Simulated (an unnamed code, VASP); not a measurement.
## One calculation of InP, two programs

```
In P
1.0
    -0.08565    2.81217    2.81217
     2.81217   -0.08565    2.81217
     2.81217    2.81217   -0.08565
In P
1 1
Direct
  0.00000 0.00000 0.00000
  0.50000 0.50000 0.50000
```

Change from the starting cell: equal xy, yz and zx shear strains of -3 %, crystal datasets.

Alike in both runs: task electric field gradients; functional PBE; k mesh 11 × 11 × 11; occupations fermi-dirac, width 0.03 eV; no spin polarisation.

|  | VASP | unnamed code |
| --- | --- | --- |
| version | VASP 6.6.1 | unnamed code |
| potentials or method | VASP PAW PBE potentials, release 64 (In_d, P), cutoff 520 eV | all-electron PAW with datasets made for the crystal, scalar-relativistic |

```csv
,VASP,unnamed code,unnamed code less VASP
pressure (GPa),-5.3,-5.3,+0.03
"traceless stress, the component that is largest in VASP (GPa)",0.80,0.79,-0.001
size of Vzz on the site where it differs most (V/Å²),12.1,13.9,+1.77
```

The unnamed code ran all-electron here, and VASP with PAW potentials.

How long it took:

|  | VASP | unnamed code |
| --- | --- | --- |
| wall time | not given | 6.3 s |
| run on | 1 core | 1 thread |
| processor | Intel Xeon 6975P-C (Granite Rapids) | Intel Xeon 6975P-C (Granite Rapids) |
| launch command | `mpirun -np 1 vasp_std > vasp.out` | `dft run input.yaml --threads 1 --pin off --max-ram 3072MiB --backend cpu --events-out ev --progress --plain --runs-dir out` |

Each time is that of a single run on a host shared with other jobs, which can slow it. A time includes anything else that the run computed. The unnamed code was a development build. These times show the scale of the cost.
